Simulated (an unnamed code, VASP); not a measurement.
GaF in VASP and in the unnamed code

```
Ga F
1.0
    -0.01423    2.84624    2.84624
     2.84624   -0.01423    2.84624
     2.83201    2.83201    0.00000
Ga F
1 1
Direct
  0.25000 0.25000 0.25000
  0.00000 0.00000 0.00000
```

Alike in both runs: task single point; functional PBE; k mesh 7 × 7 × 7; occupations fermi-dirac, width 0.05 eV; no spin polarisation.

```csv
,VASP,unnamed code
version,VASP 6.6.1,unnamed code
potentials or method,"VASP PAW PBE potentials, release 64 (Ga_d, F)",unnamed-code PAW
plane-wave cutoff (eV),600,420
valence electrons in the cell,20,20
```

|  | VASP | unnamed code | unnamed code less VASP |
| --- | --- | --- | --- |
| gap on the k mesh at the Fermi level (eV) | 2.51 | 2.51 | +0.003 |
| least direct gap on the mesh (eV) | 2.55 | 2.55 | +0.003 |
| pressure (GPa) | -0.2 | 0.0 | +0.15 |
| traceless stress, the component that is largest in VASP (GPa) | -0.06 | -0.07 | -0.004 |

Noted on the unnamed code's run: odd divisions of the mesh miss points on the zone boundary, where band edges often lie, so the gap on the mesh can be too wide.

Time and hardware:

|  | VASP | unnamed code |
| --- | --- | --- |
| wall time | not given | 0.88 s |
| run on | 1 core | 2 threads |
| processor | Intel Xeon 8481C | Intel Xeon 6975P-C (Granite Rapids) |
| launch command | `mpirun -np 1 vasp_std > vasp.out` | `dft run input.yaml --threads 2 --pin off --max-ram 5632MiB --backend cpu --events-out ev --progress --plain --runs-dir out` |

Each time is that of a single run on a shared host, so it is rough. A run may also have computed things that aren't shown. The unnamed code was a development build. These times show the scale of the cost.
